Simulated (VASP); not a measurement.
# RhCl4 (P3m1) in VASP: single point with PBE

Aim: the single point of RhCl4 with PBE.

Program: VASP 6.6.1. These are calculated values, not measurements. Logs are shortened: lines on timing, memory, paths and dates and some standing lists are left out, and cuts for length are marked.

### Step 1. The cell of the first run

Symmetry: P3m1, No. 156, trigonal system. The conventional cell has a = 7.016 Å, b = 7.016 Å, c = 3.070 Å, α = 90.00°, β = 90.00°, γ = 120.00°. Rh (site symmetry 3m) has 6 Cl at 2.36 to 2.38 Å and 2 Rh at 3.07 Å within 3.1 Å. Cl (site symmetry m) has 2 Rh at 2.36 to 2.38 Å and 4 Cl at 3.07 to 3.14 Å within 3.2 Å. Cl (site symmetry 3m) has 14 Cl at 3.07 to 4.04 Å and 3 Rh at 4.07 Å within 4.1 Å.

The cell was generated, and may not be a known phase.

### Step 2. Single point, PBE, collinear spin, ferromagnetic start

Contents of INCAR:

```
PREC = Accurate
ENCUT = 500
EDIFF = 1E-6
ISMEAR = 0
SIGMA = 0.15
LREAL = False
LASPH = True
NELM = 200
ALGO = Normal
ISIF = 2
LWAVE = False
LCHARG = False
ISPIN = 2
MAGMOM = 1 0 0 0 0
LORBIT = 11
LMAXMIX = 4
GGA = PE
NBANDS = 34
GGA_COMPAT = False
```

Contents of KPOINTS:

```
Automatic mesh
0
Gamma
  2 2 3
```

Contents of POSCAR:

```
RhCl4
1.0
    7.0161646675      0.0000000000      0.0000000000
   -3.5080823337      6.0761768391      0.0000000000
    0.0000000000      0.0000000000      3.0704400537
Rh Cl
1 4
Direct
    0.6666666667      0.3333333333      0.5255023234
    0.5177203917      0.4822796083      0.0304333543
    0.5177203917      0.0354407833      0.0304333543
    0.9645592167      0.4822796083      0.0304333543
    0.0000000000      0.0000000000      0.3818466038
```

Potentials or basis: VASP PAW PBE potentials, release 64 (Rh_pv, Cl).

Command:

```bash
$ cat potpaw_PBE.64/Rh_pv/POTCAR potpaw_PBE.64/Cl/POTCAR > POTCAR
$ mpirun -np 1 vasp_std > vasp.out
```

OUTCAR:

```text
PREC = Accurate
   ENCUT = 500
   EDIFF = 1E-6
   ISMEAR = 0
   LREAL = False
   LASPH = True
   NELM = 200
   ISIF = 2
   ISPIN = 2
   LORBIT = 11
   GGA = PE

 ion  position               nearest neighbor table
   1  0.667  0.333  0.526-   3 2.36   2 2.36   4 2.36   3 2.38   2 2.38   4 2.38
   2  0.518  0.482  0.030-   1 2.36   1 2.38
   3  0.518  0.035  0.030-   1 2.36   1 2.38
   4  0.965  0.482  0.030-   1 2.36   1 2.38
   5  0.000  0.000  0.382-

  LATTYP: Found a hexagonal cell.
 ALAT       =     7.0161646675
 C/A-ratio  =     0.4376237160

  Lattice vectors:

 A1 = (   7.0161646675,   0.0000000000,   0.0000000000)
 A2 = (  -3.5080823337,   6.0761768391,   0.0000000000)
 A3 = (   0.0000000000,   0.0000000000,   3.0704400537)

Analysis of symmetry for initial positions (statically):
=====================================================================
 Subroutine PRICEL returns:
 Original cell was already a primitive cell.

 Routine SETGRP: Setting up the symmetry group for a
 hexagonal supercell.

 Subroutine GETGRP returns: Found  6 space group operations
 (whereof  6 operations were pure point group operations)
 out of a pool of 24 trial point group operations.

The static configuration has the point symmetry C_3v.

Analysis of symmetry for dynamics (positions and initial velocities):
=====================================================================
 Subroutine PRICEL returns:
 Original cell was already a primitive cell.

 Routine SETGRP: Setting up the symmetry group for a
 hexagonal supercell.

 Subroutine GETGRP returns: Found  6 space group operations
 (whereof  6 operations were pure point group operations)
 out of a pool of 24 trial point group operations.

The dynamic configuration has the point symmetry C_3v.

Analysis of structural, dynamic, and magnetic symmetry:
=====================================================================
 Subroutine PRICEL returns:
 Original cell was already a primitive cell.

 Routine SETGRP: Setting up the symmetry group for a
 hexagonal supercell.

 Subroutine GETGRP returns: Found  6 space group operations
 (whereof  6 operations were pure point group operations)
 out of a pool of 24 trial point group operations.

The overall configuration has the point symmetry C_3v.

 Subroutine INISYM returns: Found  6 space group operations
 (whereof  6 operations are pure point group operations),
 and found     1 'primitive' translations

[... 113 lines left out ...]
  volume of cell :      130.90
 maximum number of plane-waves:      3358
 NGX is ok and might be reduce to    54
   NGX = 25   NGY = 25   NGZ = 11

 number of electron      43.0000000 magnetization      -0.0000687

 number of electron      43.0000000 magnetization       0.0000310

 Free energy of the ion-electron system (eV)
  ---------------------------------------------------
  ext. energy  EPLUGINS =         0.00000000
  ---------------------------------------------------
  free energy    TOTEN  =       -14.75149327 eV

  energy without entropy =      -14.71754822  energy(sigma->0) =      -14.73452074

 E-fermi :   1.2474     XC(G=0):  -8.3901

 val. band max:        1.1956640558   @ k =   0.5000   0.0000   0.0000
 cond. band min:       1.2530438019   @ k =   0.0000   0.0000   0.0000
 fundamental gap:      0.0573797461
 Fermi energy:         1.2473953290

 spin component 1

 k-point     1 :       0.0000    0.0000    0.0000
  band No.  band energies     occupation
      1     -46.1869      1.00000
      2     -45.2742      1.00000
      3     -45.2742      1.00000
      4     -15.0542      1.00000
      5     -14.2353      1.00000
      6     -14.2353      1.00000
[... 133 lines left out ...]
     32      11.9834      0.00000
     33      12.1928      0.00000
 Fermi energy:         1.2473953290

 spin component 2

 k-point     1 :       0.0000    0.0000    0.0000
  band No.  band energies     occupation
      1     -46.1868      1.00000
      2     -45.2742      1.00000
      3     -45.2742      1.00000
      4     -15.0542      1.00000
      5     -14.2353      1.00000
      6     -14.2353      1.00000
[... 133 lines left out ...]
     32      11.9833      0.00000
     33      12.1928      0.00000
 [bands above 33 left out]

------------------------ aborting loop because EDIFF is reached ----------------------------------------

  FORCE on cell =-STRESS in cart. coord.  units (eV):
  Direction    XX          YY          ZZ          XY          YZ          ZX
  --------------------------------------------------------------------------------------
  -------------------------------------------------------------------------------------
  Total        0.3557624      0.3557624     -0.6900695      0.0000000     -0.0000000     -0.0000000
  in kB        4.3545154      4.3545154     -8.4464193      0.0000000     -0.0000000     -0.0000000
  external PRESSURE =       0.0875372 kB  Pullay stress =       0.0000000 kB

 VOLUME and BASIS-vectors are now :
 -----------------------------------------------------------------------------
  energy-cutoff  :      500.00
  volume of cell :      130.90
      direct lattice vectors                 reciprocal lattice vectors
     7.016164668  0.000000000  0.000000000     0.142528012  0.082288586  0.000000000
    -3.508082334  6.076176839  0.000000000     0.000000000  0.164577172  0.000000000
     0.000000000  0.000000000  3.070440054     0.000000000  0.000000000  0.325686215

 POSITION                                       TOTAL-FORCE (eV/Angst)
 -----------------------------------------------------------------------------------
      3.50808      2.02539      1.61352         0.000000      0.000000     -0.001616
      1.94053      2.93042      0.09344         0.077868     -0.044957     -0.025457
      3.50808      0.21534      0.09344         0.000000      0.089914     -0.025457
      5.07563      2.93042      0.09344        -0.077868     -0.044957     -0.025457
      0.00000      0.00000      1.17244        -0.000000      0.000000      0.077989
 -----------------------------------------------------------------------------------
    total drift:                               -0.000002      0.000001     -0.001128

  FREE ENERGIE OF THE ION-ELECTRON SYSTEM (eV)
  ---------------------------------------------------
  free  energy   TOTEN  =       -14.7514932741 eV

  energy  without entropy=      -14.7175482151  energy(sigma->0) =      -14.73452074

 total charge

# of ion       s       p       d       tot
------------------------------------------
    1        0.303   6.266   7.046  13.614
    2        1.616   3.412   0.000   5.028
    3        1.616   3.412   0.000   5.028
    4        1.616   3.412   0.000   5.028
    5        1.621   3.327   0.000   4.947
--------------------------------------------------
tot          6.771  19.829   7.046  33.645

 magnetization (x)

# of ion       s       p       d       tot
------------------------------------------
    1        0.000  -0.000   0.000   0.000
    2        0.000   0.000   0.000   0.000
    3        0.000   0.000   0.000   0.000
    4        0.000   0.000   0.000   0.000
    5       -0.000   0.000   0.000   0.000
--------------------------------------------------
tot          0.000   0.000   0.000   0.000
```

OSZICAR:

```text
N       E                     dE             d eps       ncg     rms          rms(c)
DAV:   1     0.305868101700E+03    0.30587E+03   -0.21644E+04   608   0.110E+03
DAV:   2     0.333621522213E+01   -0.30253E+03   -0.29153E+03   688   0.265E+02
DAV:   3    -0.170363026447E+02   -0.20373E+02   -0.20119E+02   688   0.687E+01
DAV:   4    -0.173409029573E+02   -0.30460E+00   -0.30433E+00   648   0.931E+00
DAV:   5    -0.173477613564E+02   -0.68584E-02   -0.68573E-02   704   0.143E+00    0.184E+01
DAV:   6    -0.201111562558E+02   -0.27634E+01   -0.87303E+01   670   0.306E+01    0.399E+01
DAV:   7    -0.153034099967E+02    0.48077E+01   -0.60026E+01   662   0.189E+01    0.101E+01
DAV:   8    -0.148416318991E+02    0.46178E+00   -0.14360E+00   628   0.976E+00    0.554E+00
DAV:   9    -0.147575692680E+02    0.84063E-01   -0.45579E-01   670   0.381E+00    0.194E+00
DAV:  10    -0.147528855202E+02    0.46837E-02   -0.23383E-02   776   0.760E-01    0.970E-01
DAV:  11    -0.147515897480E+02    0.12958E-02   -0.19469E-03   664   0.239E-01    0.525E-01
DAV:  12    -0.147513593184E+02    0.23043E-03   -0.88092E-04   624   0.145E-01    0.117E-01
DAV:  13    -0.147514287656E+02   -0.69447E-04   -0.24211E-04   592   0.749E-02    0.520E-02
DAV:  14    -0.147514803534E+02   -0.51588E-04   -0.53856E-05   584   0.387E-02    0.244E-02
DAV:  15    -0.147514923328E+02   -0.11979E-04   -0.14109E-05   608   0.203E-02    0.109E-02
DAV:  16    -0.147514932741E+02   -0.94130E-06   -0.65859E-07   520   0.477E-03
   1 F= -.14751493E+02 E0= -.14734521E+02  d E =-.339451E-01  mag=     0.0001
```

stdout:

```text
POSCAR found type information on POSCAR RhCl
 POSCAR found :  2 types and       5 ions
 scaLAPACK will be used
 LDA part: xc-table for (Slater+PW92), standard interpolation
 POSCAR, INCAR and KPOINTS ok, starting setup
 FFT: planning ... GRIDC
 FFT: planning ... GRID_SOFT
 FFT: planning ... GRID
 WAVECAR not read
 entering main loop
```

Run time: 51 s. Hardware: 1 thread of Intel Xeon 8481C, shared host; peak memory 0.3 GiB.

Results:

```yaml
Free_energy: -14.7515 eV
Pressure: 0.0 GPa
Largest_force: 0.093 eV/Å
Net_moment: 0.00 μB per cell
Valence_electrons_inside_the_program's_atomic_spheres: Rh 13.61; Cl 5.03, 4.95 (each value once)
```

Forces on the atoms (eV/Å):
```
Rh   0.000  0.000 -0.002
Cl   0.078 -0.045 -0.025
Cl   0.000  0.090 -0.025
Cl  -0.078 -0.045 -0.025
Cl   0.000  0.000  0.078
```

Levels at points of the mesh, in eV from the Fermi level:
Spin up:
| k point | band 19 | band 20 | band 21 | band 22 | band 23 | band 24 |
| --- | --- | --- | --- | --- | --- | --- |
| (0.00, 0.00, 0.00) | -1.02 | 0.01 | 0.01 | 0.61 | 0.65 | 0.65 |
| (0.50, 0.00, 0.00) | -0.98 | -0.28 | -0.05 | 0.60 | 0.63 | 0.65 |
Spin down:
```
           k point  band 18  band 19  band 20  band 21  band 22  band 23  band 24  band 25
(0.00, 0.00, 0.00)    -1.02    -1.02     0.01     0.01     0.61     0.65     0.65     5.31
(0.50, 0.00, 0.00)    -1.21    -0.98    -0.28    -0.05     0.60     0.63     0.65     6.64
```

Caveat: the k points lie up to 0.68 Å⁻¹ apart.
